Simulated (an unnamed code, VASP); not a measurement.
One calculation of AlNi2, two programs

```xyz
6
Lattice="4.0243 0.0000 0.0000 -2.0121 3.4851 0.0000 0.0000 0.0000 4.9708" Properties=species:S:1:pos:R:3 pbc="T T T"
Al    0.0000    2.3234    0.9602
Al    2.0121    1.1617    4.0106
Ni    0.0000    2.3234    3.4252
Ni    2.0121    1.1617    1.5456
Ni    0.0000    0.0000    2.4854
Ni    0.0000    0.0000    0.0000
```

Alike in both runs: task single point; functional PBEsol; k mesh 12 × 12 × 8; occupations gaussian, width 0.1 eV; no spin polarisation.

|  | VASP | unnamed code |
| --- | --- | --- |
| version | VASP 6.6.1 | unnamed code |
| potentials or method | VASP PAW PBE potentials, release 64 (Al, Ni), cutoff 520 eV | scalar-relativistic, plane waves, PAW |
| valence electrons in the cell | 46 | 78 |

```csv
,VASP,unnamed code,unnamed code less VASP
gap on the k mesh at the Fermi level (eV),none,none,-
pressure (GPa),-6.4,-6.6,-0.16
rms of the force components (eV/Å),0.021,0.018,-0.0025
```

VASP's potentials were made for PBE, not for PBEsol. Atom by atom the forces differ by 0.003 eV/Å (rms over components). A gap of «none» marks a metal or a gap that the smearing closes. VASP's potentials hold 46 valence electrons a cell and the unnamed code's 78, so a difference there can come from the potentials and not from the codes.

Cost of the runs:

|  | VASP | unnamed code |
| --- | --- | --- |
| wall time | not given | 203 s |
| run on | 1 core | 1 thread |
| processor | Intel Xeon Platinum 8375C (Ice Lake) | AMD EPYC (Zen 3) |
| launch command | `mpirun -np 1 vasp_std > vasp.out` | `dft run input.yaml --threads 1 --pin off --max-ram 2560MiB --backend cpu --events-out ev --progress --plain --runs-dir out` |

Each time is that of a single run on a host shared with other jobs, which can slow it. A time includes anything else that the run computed. The unnamed code was a development build. These times show the scale of the cost.
